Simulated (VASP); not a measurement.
# ScAl3As4: single point with PBE

ScAl3As4:

```
Sc Al As
1.0
     3.78164    0.00000    0.00000
     0.00000    3.78164    0.00000
     0.00000    0.00000   10.68456
Sc Al As
1 3 4
Direct
  0.00000 0.00000 0.00000
  0.50000 0.50000 0.74967
  0.00000 0.00000 0.50000
  0.50000 0.50000 0.25033
  0.00000 0.00000 0.25964
  0.50000 0.50000 0.00000
  0.00000 0.00000 0.74036
  0.50000 0.50000 0.50000
```

The cell was generated, and may not be a known phase.

| Quantity | Value |
| --- | --- |
| Program | VASP 6.6.1 |
| Task | single point |
| Functional | PBE |
| Potentials or basis | VASP PAW PBE potentials, release 64 (Sc_sv, Al, As) |
| Cutoff | 500 eV |
| k mesh | 5 × 5 × 2 |
| Occupations | gaussian, width 0.2 eV |
| Spin | no spin polarisation |

```
Pressure               : 0.8 GPa
Largest force          : 0.033 eV/Å
Band gap on the k mesh : zero (bands 20 and 21 overlap by 1.01 eV)
```

Forces in eV/Å, atoms in the order of the input:
```
Sc   0.000  0.000  0.000
Al   0.000  0.000 -0.019
Al   0.000  0.000  0.000
Al   0.000  0.000  0.019
As   0.000  0.000  0.033
As   0.000  0.000  0.000
As   0.000  0.000 -0.033
As   0.000  0.000  0.000
```

Stress tensor (GPa, compression positive):
```
0.93 0.00 0.00
0.00 0.93 0.00
0.00 0.00 0.60
```

Levels at points of the mesh, in eV from the Fermi level:
```csv
k point,band 18,band 19,band 20,band 21,band 22,band 23
"(0.00, 0.00, 0.00)",-0.81,-0.19,-0.02,0.53,0.53,1.04
"(0.00, 0.00, 0.50)",-0.48,-0.48,-0.18,0.16,0.16,0.80
```

It took 56 s on 1 thread of AMD EPYC (Zen 3) (shared host), peak memory 0.22 GiB.
